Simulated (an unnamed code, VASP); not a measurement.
## One calculation of CaMg3, two programs

```
CELL_PARAMETERS angstrom
-2.57961 2.57961 3.64506
2.57961 -2.57961 3.64506
2.57961 2.57961 -3.64506
ATOMIC_POSITIONS crystal
Ca 0.00000 0.00000 0.00000
Mg 0.50000 0.50000 0.00000
Mg 0.25000 0.75000 0.50000
Mg 0.75000 0.25000 0.50000
```

Alike in both runs: functional LDA; k mesh 12 × 12 × 12; occupations gaussian, width 0.1 eV; no spin polarisation.

The unnamed code relaxed the structure, and its values are those at the end. VASP's run is a single point on that final structure, the one shown.

|  | VASP | unnamed code |
| --- | --- | --- |
| version | VASP 6.6.1 | unnamed code |
| potentials or method | VASP PAW LDA potentials, release 64 (Ca_sv, Mg) | scalar-relativistic, plane waves, PAW |
| plane-wave cutoff (eV) | 520 | 420 |
| valence electrons in the cell | 16 | 40 |

The unnamed code gave:

```
gap on the k mesh at the Fermi level (eV) : none
pressure (GPa)                            : 0.0
```

Estimate VASP's values.

gap on the k mesh at the Fermi level (eV): none; pressure (GPa): -0.3.

LDA's correlation is that of Perdew and Zunger in VASP and of Perdew and Wang (1992) in the unnamed code. A gap of «none» marks a metal or a gap that the smearing closes. VASP's potentials hold 16 valence electrons a cell and the unnamed code's 40, so a difference there can come from the potentials and not from the codes.
